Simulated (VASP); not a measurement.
# Y in VASP: single point with PBE

Aim: the single point of Y with PBE.

All numbers are computed with VASP 6.6.1; they aren't measurements. Logs are shortened: lines on timing, memory, paths and dates and some standing lists are left out, and cuts for length are marked.

## 1. The cell of the first run

The cell holds a sublattice, 1 atom: a = 6.567 Å, b = 6.567 Å, c = 6.567 Å, α = 60.00°, β = 60.00°, γ = 60.00°.

## 2. Single point, PBE

Contents of INCAR:

```
SYSTEM = Y
ALGO = Normal ; EDIFF = 1E-6
ENCUT = 400 ; GGA = PE
GGA_COMPAT = .False. ; ISIF = 2
ISMEAR = 0 ; LASPH = .True.
LCHARG = .False. ; LREAL = .False.
LWAVE = .False. ; NBANDS = 12
NELM = 120 ; PREC = Accurate
SIGMA = 0.1
```

Contents of KPOINTS:

```
k-points
0
Gamma
  6 6 6
  0 0 0
```

Contents of POSCAR:

```
Y
1.0
    0.0000000000      4.6437260000      4.6437260000
    4.6437260000      0.0000000000      4.6437260000
    4.6437260000      4.6437260000      0.0000000000
Y
1
Direct
    0.0000000000      0.0000000000      0.0000000000
```

Potentials or basis: VASP PAW PBE potentials, release 64 (Y_sv).

Launch:

```console
$ cat potpaw_PBE.64/Y_sv/POTCAR > POTCAR
$ mpirun -np 1 vasp_std > vasp.out
```

OUTCAR:

```text
SYSTEM = Y
   EDIFF = 1E-6
   ENCUT = 400
   GGA = PE
   ISIF = 2
   ISMEAR = 0
   LASPH = .True.
   LREAL = .False.
   NELM = 120
   PREC = Accurate

 ion  position               nearest neighbor table
   1  0.000  0.000  0.000-

  LATTYP: Found a face centered cubic cell.
 ALAT       =     9.2874520000

  Lattice vectors:

 A1 = (   0.0000000000,   4.6437260000,   4.6437260000)
 A2 = (   4.6437260000,   0.0000000000,   4.6437260000)
 A3 = (   4.6437260000,   4.6437260000,   0.0000000000)

Analysis of symmetry for initial positions (statically):
=====================================================================
 Subroutine PRICEL returns:
 Original cell was already a primitive cell.

 Routine SETGRP: Setting up the symmetry group for a
 face centered cubic supercell.

 Subroutine GETGRP returns: Found 48 space group operations
 (whereof 48 operations were pure point group operations)
 out of a pool of 48 trial point group operations.

The static configuration has the point symmetry O_h .

Analysis of symmetry for dynamics (positions and initial velocities):
=====================================================================
 Subroutine PRICEL returns:
 Original cell was already a primitive cell.

 Routine SETGRP: Setting up the symmetry group for a
 face centered cubic supercell.

 Subroutine GETGRP returns: Found 48 space group operations
 (whereof 48 operations were pure point group operations)
 out of a pool of 48 trial point group operations.

The dynamic configuration has the point symmetry O_h .

 Subroutine INISYM returns: Found 48 space group operations
 (whereof 48 operations are pure point group operations),
 and found     1 'primitive' translations

----------------------------------------------------------------------------------------

                                     Primitive cell

  volume of cell :     200.2764

  direct lattice vectors                    reciprocal lattice vectors
     0.000000000  4.643726000  4.643726000    -0.107672158  0.107672158  0.107672158
     4.643726000  0.000000000  4.643726000     0.107672158 -0.107672158  0.107672158
     4.643726000  4.643726000  0.000000000     0.107672158  0.107672158 -0.107672158

  length of vectors
     6.567220289  6.567220289  6.567220289     0.186493648  0.186493648  0.186493648

  position of ions in fractional coordinates (direct lattice)
     0.000000000  0.000000000  0.000000000

  ion indices of the primitive-cell ions
   primitive index   ion index
                 1           1

----------------------------------------------------------------------------------------

 KPOINTS: k-points

Automatic generation of k-mesh.
 Grid dimensions read from file:
 generate k-points for:    6    6    6

 Generating k-lattice:

  Cartesian coordinates                     Fractional coordinates (reciprocal lattice)
    -0.017945360  0.017945360  0.017945360     0.166666667  0.000000000  0.000000000
     0.017945360 -0.017945360  0.017945360     0.000000000  0.166666667  0.000000000
     0.017945360  0.017945360 -0.017945360     0.000000000  0.000000000  0.166666667

  Length of vectors
     0.031082275  0.031082275  0.031082275

  Shift w.r.t. Gamma in fractional coordinates (k-lattice)
     0.000000000  0.000000000  0.000000000

 Subroutine IBZKPT returns following result:
 ===========================================

 Found     16 irreducible k-points:

 Following reciprocal coordinates:
            Coordinates               Weight
  0.000000  0.000000  0.000000      1.000000
  0.166667  0.000000  0.000000      8.000000
  0.333333  0.000000  0.000000      8.000000
  0.500000  0.000000  0.000000      4.000000
  0.166667  0.166667  0.000000      6.000000
  0.333333  0.166667  0.000000     24.000000
[... 8 lines left out ...]
 -0.333333  0.333333  0.166667     24.000000
 -0.333333  0.500000  0.166667     12.000000
   k-points           NKPTS =     16   k-points in BZ     NKDIM =     16   number of bands    NBANDS=     12
   number of dos      NEDOS =    301   number of ions     NIONS =      1
   total plane-waves  NPLWV = 110592
   dimension x,y,z NGX =    48 NGY =   48 NGZ =   48
   dimension x,y,z NGXF=    96 NGYF=   96 NGZF=   96
   ions per type =               1
   NGX,Y,Z   is equivalent  to a cutoff of  12.15, 12.15, 12.15 a.u.
   NGXF,Y,Z  is equivalent  to a cutoff of  24.30, 24.30, 24.30 a.u.
 SYSTEM =  Y
   PREC   = accura    normal or accurate (medium, high low for compatibility)
   ISTART =      0    job   : 0-new  1-cont  2-samecut
   ICHARG =      2    charge: 1-file 2-atom 10-const
   ISPIN  =      1    spin polarized calculation?
   LNONCOLLINEAR =      F non collinear calculations
   LSORBIT =      F    spin-orbit coupling
   LASPH  =      T    aspherical Exc in radial PAW
   ENCUT  =  400.0 eV  29.40 Ry    5.42 a.u.  10.71 10.71 10.71*2*pi/ulx,y,z
   NELM   =    120;   NELMIN=  2; NELMDL= -5     # of ELM steps
   EDIFF  = 0.1E-05   stopping-criterion for ELM
   LREAL  =      F    real-space projection
   EDIFFG = 0.1E-04   stopping-criterion for IOM
   NSW    =      0    number of steps for IOM
   IBRION =     -1    ionic relax: 0-MD 1-quasi-New 2-CG
   NFREE  =      0    steps in history (QN), initial steepest desc. (CG)
   ISIF   =      2    stress and relaxation
   ISYM   =      2    0-nonsym 1-usesym 2-fastsym
   POTIM  = 0.5000    time-step for ionic-motion
   TEBEG  =    0.0;   TEEND  =   0.0 temperature during run
   PSTRESS=    0.0 pullay stress
   NELECT =      11.0000    total number of electrons
   NUPDOWN=      -1.0000    fix difference up-down
   EMIN   =  10.00;   EMAX   =-10.00  energy-range for DOS
   EFERMI =   0.00;   METHOD = LEGACY
   ISMEAR =     0;   SIGMA  =   0.10  broadening in eV -4-tet -1-fermi 0-gaus
   EFERMI_NEDOS =   21; number of points for ismear=-14 and -15
   IALGO  =     38    algorithm
   IMIX   =      4    mixing-type and parameters
     AMIX     =   0.40;   BMIX     =  1.00
     AMIX_MAG =   1.60;   BMIX_MAG =  1.00
  volume/ion in A,a.u.               =     200.28      1351.53
  Fermi-wavevector in a.u.,A,eV,Ry     =   0.622294  1.175966  5.268858  0.387250
  Thomas-Fermi vector in A             =   1.682100
   LORBIT       =      0    0 simple, 1 ext, 2 COOP (PROOUT), +10 PAW based schemes
   GGA     = PE    functional components
   LHFCALC =     F    Hartree Fock is set to
   AEXX    =    0.0000 exact exchange contribution
   IVDW    =     0    specifies the selected vdW correction
   LEPSILON=     F    determine dielectric tensor
   LRPA    =     F    only Hartree local field effects (RPA)
 non-spin polarized calculation
 Gauss-broadening in eV      SIGMA  =   0.10
  energy-cutoff  :      400.00
  volume of cell :      200.28
 maximum number of plane-waves:      3695
 NGX is ok and might be reduce to    48
   NGX = 21   NGY = 21   NGZ = 21

 number of electron      11.0000000 magnetization

 Free energy of the ion-electron system (eV)
  ---------------------------------------------------
  ext. energy  EPLUGINS =         0.00000000
  ---------------------------------------------------
  free energy    TOTEN  =        -2.23059205 eV

  energy without entropy =       -2.15482191  energy(sigma->0) =       -2.19270698

 E-fermi :  -1.4327     XC(G=0):  -4.0817

 val. band max:       -1.4377961930   @ k =   0.5000   0.3333   0.1667
 cond. band min:      -1.4164194422   @ k =   0.3333   0.1667   0.0000
 fundamental gap:      0.0213767508
 Fermi energy:        -1.4327050106

 k-point     1 :       0.0000    0.0000    0.0000
  band No.  band energies     occupation
      1     -46.9594      2.00000
      2     -26.8347      2.00000
      3     -26.8347      2.00000
      4     -26.8347      2.00000
      5      -3.4523      2.00000
      6      -1.3391      0.18551
      7      -1.3391      0.18551
      8      -1.3391      0.18551
      9      -1.1716      0.00022
     10      -1.1716      0.00022
     11       1.5103      0.00000
     12       1.5103      0.00000

 k-point     2 :       0.1667    0.0000    0.0000
  band No.  band energies     occupation
      1     -46.9594      2.00000
      2     -26.8348      2.00000
      3     -26.8347      2.00000
      4     -26.8347      2.00000
      5      -3.3283      2.00000
      6      -1.3610      0.31068
      7      -1.3167      0.10099
      8      -1.3167      0.10099
      9      -1.1752      0.00027
     10      -1.1752      0.00027
     11       0.6507      0.00000
     12       1.4145      0.00000

 k-point     3 :       0.3333    0.0000    0.0000
  band No.  band energies     occupation
      1     -46.9594      2.00000
      2     -26.8348      2.00000
      3     -26.8347      2.00000
      4     -26.8347      2.00000
      5      -3.0083      2.00000
      6      -1.3780      0.43883
      7      -1.3034      0.06740
      8      -1.3034      0.06740
      9      -1.1432      0.00004
     10      -1.1432      0.00004
     11      -0.4602      0.00000
     12       1.2217      0.00000
[... 166 lines left out ...]
 k-point    15 :      -0.3333    0.3333    0.1667
  band No.  band energies     occupation
      1     -46.9594      2.00000
      2     -26.8348      2.00000
      3     -26.8348      2.00000
      4     -26.8348      2.00000
      5      -2.5381      2.00000
      6      -1.3824      0.47696
      7      -1.3659      0.34510
      8      -1.3538      0.26464
      9      -1.1908      0.00062
     10      -1.1204      0.00001
     11      -0.5085      0.00000
     12       0.0314      0.00000

 k-point    16 :      -0.3333    0.5000    0.1667
  band No.  band energies     occupation
      1     -46.9594      2.00000
      2     -26.8348      2.00000
      3     -26.8348      2.00000
      4     -26.8348      2.00000
      5      -2.4456      2.00000
      6      -1.4650      1.35263
      7      -1.3707      0.38034
      8      -1.3205      0.11260
      9      -1.1255      0.00001
     10      -1.1116      0.00001
     11      -0.5355      0.00000
     12       0.0352      0.00000

------------------------ aborting loop because EDIFF is reached ----------------------------------------

  FORCE on cell =-STRESS in cart. coord.  units (eV):
  Direction    XX          YY          ZZ          XY          YZ          ZX
  --------------------------------------------------------------------------------------
  -------------------------------------------------------------------------------------
  Total       -0.7655717     -0.7655717     -0.7655717     -0.0000000     -0.0000000     -0.0000000
  in kB       -6.1244445     -6.1244445     -6.1244445     -0.0000000     -0.0000000     -0.0000000
  external PRESSURE =      -6.1244445 kB  Pullay stress =       0.0000000 kB

 VOLUME and BASIS-vectors are now :
 -----------------------------------------------------------------------------
  energy-cutoff  :      400.00
  volume of cell :      200.28
      direct lattice vectors                 reciprocal lattice vectors
     0.000000000  4.643726000  4.643726000    -0.107672158  0.107672158  0.107672158
     4.643726000  0.000000000  4.643726000     0.107672158 -0.107672158  0.107672158
     4.643726000  4.643726000  0.000000000     0.107672158  0.107672158 -0.107672158

 POSITION                                       TOTAL-FORCE (eV/Angst)
 -----------------------------------------------------------------------------------
      0.00000      0.00000      0.00000         0.000000     -0.000000      0.000000
 -----------------------------------------------------------------------------------
    total drift:                                0.000000      0.000000      0.000000

  FREE ENERGIE OF THE ION-ELECTRON SYSTEM (eV)
  ---------------------------------------------------
  free  energy   TOTEN  =        -2.2305920528 eV

  energy  without entropy=       -2.1548219068  energy(sigma->0) =       -2.19270698
```

It took 37 s on 1 thread of Intel Xeon Platinum 8259CL at 2.50GHz (Skylake/Cascade Lake), shared host; peak memory 0.31 GiB.

Results:

| Property | Result |
| --- | --- |
| Free energy | -2.2306 eV |
| Pressure | -0.6 GPa |
| Band gap on the k mesh | zero (an odd number of electrons rules out a gap without spin polarisation) |

The gap in the log of VASP goes by the Fermi energy; the results here count the filled bands.